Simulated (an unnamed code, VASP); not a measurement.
One calculation of Sr, two programs

Contents of INCAR:

```
SYSTEM = Sr
  PREC = Accurate
  ENCUT = 520
  EDIFF = 1E-6
  ISMEAR = 0
  SIGMA = 0.03
  LREAL = .False.
  LASPH = .True.
  NELM = 60
  ALGO = Normal
  ISIF = 2
  LWAVE = .False.
  LCHARG = .False.
  GGA = PS
  NBANDS = 11
```

File KPOINTS:

```
regular mesh
0
Gamma
  10 10 10
  0 0 0
```

File POSCAR:

```
Sr
1.0
    0.0000000000      3.3465850000      3.0423500000
    2.7381150000      0.0000000000      3.0423500000
    2.7381150000      3.3465850000      0.0000000000
Sr
1
Direct
    0.0000000000      0.0000000000      0.0000000000
```

Input for the unnamed code:

```yaml
crystal:
  lattice:
    - [0.0, 3.346585, 3.04235]
    - [2.738115, 0.0, 3.04235]
    - [2.738115, 3.346585, 0.0]
  atoms:
    - { symbol: Sr, position: [0.0, 0.0, 0.0] }
basis:
  ecutwfc: 420
kpoints:
  mp_grid: { grid: [10, 10, 10] }
hamiltonian:
  xc: pbesol
scf:
  occupations: { method: gaussian, width: 0.03 }
output:
  forces: true
  stress: true
  eigenvalues: true
```

Change from the starting cell: strain -0.1000 x Voigt [1, -1, 0, 0, 0, 0], atoms carried along.

Alike in both runs: task single point; functional PBEsol; k mesh 10 × 10 × 10; occupations gaussian, width 0.03 eV; no spin polarisation.

|  | VASP | unnamed code |
| --- | --- | --- |
| version | VASP 6.6.1 | unnamed code |
| potentials or method | VASP PAW PBE potentials, release 64 (Sr_sv) | scalar-relativistic, plane waves, PAW |
| plane-wave cutoff (eV) | 520 | 420 |
| valence electrons in the cell | 10 | 10 |

```tsv
	VASP	unnamed code	unnamed code less VASP
gap on the k mesh at the Fermi level (eV)	none	none	-
pressure (GPa)	-0.9	-0.9	-0.01
traceless stress, the component that is largest in VASP (GPa)	-0.85	-0.86	-0.001
```

VASP's potentials were made for PBE, not for PBEsol. A gap of «none» marks a metal or a gap that the smearing closes.

Cost of the runs:

|  | unnamed code | VASP |
| --- | --- | --- |
| wall time | 4 s | not given |
| run on | 1 thread | 1 core |
| processor | Arm Neoverse V1 | AMD EPYC 7R13 |
| launch command | `dft run input.yaml --threads 1 --pin off --max-ram 2560MiB --backend cpu --events-out ev --progress --plain --runs-dir out` | `mpirun -np 1 vasp_std > vasp.out` |

Each time is that of a single run on a shared host, so it is rough. A run may also have computed things that aren't shown. The unnamed code was a development build. These times show the scale of the cost.
